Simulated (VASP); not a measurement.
Input of a VASP 6.6.1 run:

Contents of INCAR:

```
PREC = Accurate
ENCUT = 500
EDIFF = 1E-7
ISMEAR = 0
SIGMA = 0.2
LREAL = F
LASPH = T
NELM = 120
ALGO = Normal
ISIF = 3
LWAVE = F
LCHARG = F
GGA = PE
IBRION = 2
NSW = 36
EDIFFG = -0.08
GGA_COMPAT = F
NELMIN = 4
```

KPOINTS

```
regular mesh
0
Gamma
  3 3 3
```

File POSCAR:

```
BP2
1.0
    5.6700000000      0.0000000000      0.0000000000
    0.0000000000      5.6700000000      0.0000000000
    0.0000000000      0.0000000000      5.6700000000
B P
4 8
Direct
    0.0000000000      0.0000000000      0.0000000000
    0.5000000000      0.5000000000      0.0000000000
    0.0000000000      0.5000000000      0.5000000000
    0.5000000000      0.0000000000      0.5000000000
    0.6100000000      0.8900000000      0.1100000000
    0.3900000000      0.1100000000      0.8900000000
    0.8900000000      0.1100000000      0.6100000000
    0.1100000000      0.8900000000      0.3900000000
    0.1100000000      0.6100000000      0.8900000000
    0.8900000000      0.3900000000      0.1100000000
    0.6100000000      0.6100000000      0.6100000000
    0.3900000000      0.3900000000      0.3900000000
```

Potentials or basis: VASP PAW PBE potentials, release 64 (B, P).

Command:

```bash
$ cat potpaw_PBE.64/B/POTCAR potpaw_PBE.64/P/POTCAR > POTCAR
$ mpirun -np 1 vasp_std > vasp.out
```

Task: Estimate the band gap on the k mesh.

Result: Zero (bands 26 and 27 overlap by 0.26 eV).

Task: Estimate the relaxed cell.

Result: a = 5.274 Å, b = 5.274 Å, c = 5.274 Å, α = 90.00°, β = 90.00°, γ = 90.00°.

Forces on the atoms (eV/Å):
```
B    0.000  0.000  0.000
B    0.000  0.000  0.000
B    0.000  0.000  0.000
B    0.000  0.000  0.000
P   -0.009  0.009 -0.009
P    0.009 -0.009  0.009
P    0.009 -0.009 -0.009
P   -0.009  0.009  0.009
P   -0.009 -0.009  0.009
P    0.009  0.009 -0.009
P   -0.009 -0.009 -0.009
P    0.009  0.009  0.009
```

Caveat: the k points lie up to 0.40 Å⁻¹ apart in the final cell; semilocal functionals underestimate gaps, and a narrow one can read as zero.

Timing: the PBE cell relaxation behind this (12 atoms in its input) needed 2.5 min (wall time) on one MPI rank of Intel Xeon 8481C. The host was shared with other jobs.
